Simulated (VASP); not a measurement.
Here is a VASP 6.6.1 calculation.

POSCAR

```
WS2
1.0
    3.3242446803      0.0000000000      0.0000000000
   -1.6621223402      2.8788803416      0.0000000000
    0.0000000000      0.0000000000     16.4930700201
W S
1 2
Direct
    0.3333333333      0.6666666667      0.0000000000
    0.6666666667      0.3333333333      0.9081801431
    0.6666666667      0.3333333333      0.0918198569
```

Contents of INCAR.step1:

```
PREC = Accurate
ENCUT = 520
ISMEAR = 0
SIGMA = 0.02
LREAL = False
LASPH = True
NELM = 80
NBANDS = 20
GGA = PE
ALGO = Normal
EDIFF = 1E-4
LWAVE = True
LCHARG = False
```

File INCAR.step2:

```
PREC = Accurate
ENCUT = 520
EDIFF = 1E-6
ISMEAR = 0
SIGMA = 0.02
LREAL = False
LASPH = True
NELM = 80
ALGO = Normal
ISIF = 2
LWAVE = False
LCHARG = False
METAGGA = R2SCAN
LMIXTAU = True
NBANDS = 20
ISTART = 1
```

The input KPOINTS:

```
regular mesh
0
Gamma
  12 12 2
```

Potentials or basis: VASP PAW PBE potentials, release 64 (W_sv, S).

Command:

```sh
$ cat potpaw_PBE.64/W_sv/POTCAR potpaw_PBE.64/S/POTCAR > POTCAR
$ cp INCAR.step1 INCAR
$ mpirun -np 1 vasp_std > vasp.out
$ cp INCAR.step2 INCAR
$ mpirun -np 1 vasp_std > vasp.out
```

What does it give for the largest force?

0.011 eV/Å.

Predict the band gap on the k mesh.

0.85 eV (least direct gap 1.41 eV).

Forces on the atoms (eV/Å):
```
W    0.000  0.000  0.000
S    0.000  0.000 -0.011
S    0.000  0.000  0.011
```

Caveat: the cell differs from its parent crystal (biaxial strain in the a-b plane: +4.5 %); there is no dipole correction, which matters where the two faces differ; the PAW data sets were made with another functional, which shifts forces and pressure a little; spin-orbit coupling is left out, which moves the levels of the heavy elements.

The r2SCAN single point behind this (3 atoms in its input) took 5 min on one MPI rank of Intel Xeon 6975P-C (Granite Rapids). The host was shared with other jobs, which can slow a run.
